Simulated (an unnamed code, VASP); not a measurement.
One calculation of Pd, two programs

```
Pd
1.0
     0.00000    2.70823    2.70823
     2.70823    0.00000    2.70823
     2.70823    2.70823    0.00000
Pd
2
Direct
  0.12500 0.12500 0.12500
  0.87500 0.87500 0.87500
```

Alike in both runs: task relaxation of cell and atoms; functional PBEsol; k mesh 10 × 10 × 10; occupations fermi-dirac, width 0.05 eV; collinear spin.

|  | VASP | unnamed code |
| --- | --- | --- |
| version | VASP 6.6.1 | unnamed code |
| potentials or method | VASP PAW PBE potentials, release 64 (Pd) | plane waves (420 eV) with PAW, scalar-relativistic |
| plane-wave cutoff (eV) | 600 | 420 |
| valence electrons in the cell | 20 | 36 |

The unnamed code gave:

| Quantity | Value |
| --- | --- |
| net moment per atom (μB) | 0.47 |
| size of the moment on the site where the two differ most (μB) | 0.46 |
| relaxed volume (Å³/atom) | 22.99 |
| relaxed length of the cell vector where the two differ most in proportion (Å) | 4.021 |

**Question.** What did VASP give for the same quantities?

**Answer.** net moment per atom (μB): 0.00; size of the moment on the site where the two differ most (μB): 0.00; relaxed volume (Å³/atom): 22.83; relaxed length of the cell vector where the two differ most in proportion (Å): 4.012.

The net moments are unlike, so the other rows may belong to different states. VASP's potentials were made for PBE, not for PBEsol, and the unnamed code warns of the same on its side. Site moments also hang on the region over which each program counts them. VASP's potentials hold 20 valence electrons a cell and the unnamed code's 36, so a difference there can come from the potentials and not from the codes. The unnamed code's warnings: seeded moment not kept.
